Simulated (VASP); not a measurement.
Runs of VASP 6.6.1 on SiTe. The structure is that of space group P6/mmm (No. 191), or close to it. The cells are those of the table. 

```csv
task,level,cell,cutoff (eV),gap on the mesh (eV),pressure (GPa)
single point,r2SCAN,"a = 3.714, b = 3.714, c = 4.976 Å, angles 90.0, 90.0, 120.0°, 2 atoms",550,none,(a)
single point,BLYP,"a = 3.311, b = 3.311, c = 5.735 Å, angles 90.0, 90.0, 120.0°, 2 atoms",500,none,0.2
relaxation of cell and atoms,BLYP,"relaxed from a = 3.714, b = 3.714, c = 4.976 Å, angles 90.0, 90.0, 120.0°, 2 atoms",500,none,0.0
single point,PBE,"a = 3.689, b = 3.689, c = 4.943 Å, angles 90.0, 90.0, 120.0°, 2 atoms",500,none,1.5
```

Alike in all rows: potentials or basis VASP PAW PBE potentials, release 64 (Si, Te); no spin polarisation; smearing fermi-dirac 0.05 eV.

Question: Estimate the missing entries.

Answer: (a) -0.1.

Caveats: spin-orbit coupling is left out, which moves the levels of the heavy elements; the PAW data sets were made with another functional, which shifts forces and pressure a little (at least some runs); the stress differs along the axes, from -2 to 3 GPa (at least some runs); a cell axis changed by over 15 % at a fixed basis, so the end point is rough (at least some runs); the stress differs along the axes, from -2 to 9 GPa (at least some runs); this functional lacks dispersion, which binds layers or chains, so the pressure and a relaxed spacing across them are unreliable (at least some runs).

A k mesh can miss the band edges, and the runs leave out spin-orbit coupling on Te.

A gap of «none» marks levels without a gap at the run's occupations.

Wall time of the runs with 2 atoms in the input: PBE single point, 18 s; BLYP single point, 22 s; r2SCAN single point, 2.9 min; BLYP cell relaxation, 3.9 min. They ran on one MPI rank of Intel Xeon (Emerald Rapids) or Intel Xeon 8481C. Launch command: `mpirun -np 1 vasp_std > vasp.out`. This isn't a like-for-like benchmark. The hosts were shared with other jobs.
